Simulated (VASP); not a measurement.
Here is a VASP 6.6.1 calculation.

INCAR

```
SYSTEM = SrTaO2
PREC = Accurate ; ENCUT = 600
EDIFF = 1E-6 ; ISMEAR = 0
SIGMA = 0.2 ; LREAL = .FALSE.
LASPH = .TRUE. ; NELM = 120
ALGO = Normal ; ISIF = 2
LWAVE = .FALSE. ; LCHARG = .FALSE.
GGA = PE ; NBANDS = 24
GGA_COMPAT = .FALSE.
```

KPOINTS

```
Automatic mesh
0
G
  6 6 3
  0 0 0
```

POSCAR

```
SrTaO2
1.0
    2.8503053897      0.0000000000      0.0000000000
    0.0000000000      2.8503053897      0.0000000000
    0.0000000000      0.0000000000      6.2019923376
Sr Ta O
1 1 2
Direct
    0.0000000000      0.0000000000      0.5000000000
    0.0000000000      0.0000000000      0.0000000000
    0.5000000000      0.5000000000      0.2002907197
    0.5000000000      0.5000000000      0.7997092803
```

Potentials or basis: VASP PAW PBE potentials, release 64 (Sr_sv, Ta_pv, O).

The run is started by

```bash
$ cat potpaw_PBE.64/Sr_sv/POTCAR potpaw_PBE.64/Ta_pv/POTCAR potpaw_PBE.64/O/POTCAR > POTCAR
$ mpirun -np 1 vasp_std > vasp.out
```

Problem. Estimate the pressure.

Solution. 0.2 GPa.

Problem. Predict the band gap on the k mesh.

Solution. Zero (an odd number of electrons rules out a gap without spin polarisation).

Problem. Predict the largest force.

Solution. 0.026 eV/Å.

Stress tensor (GPa, compression positive):
```
0.28 0.00 0.00
0.00 0.28 0.00
0.00 0.00 0.10
```

Caveat: the k points lie up to 0.37 Å⁻¹ apart, too coarse for converged energies and pressures of a metal; spin-orbit coupling is left out, which moves the levels of the heavy elements; an odd number of electrons without spin polarisation forces a metal; a magnetic or distorted state may lie lower.

Time and hardware: the PBE single point behind this (4 atoms in its input) took 30 s of wall time on one MPI rank of Intel Xeon (Emerald Rapids). The host was shared with other jobs.
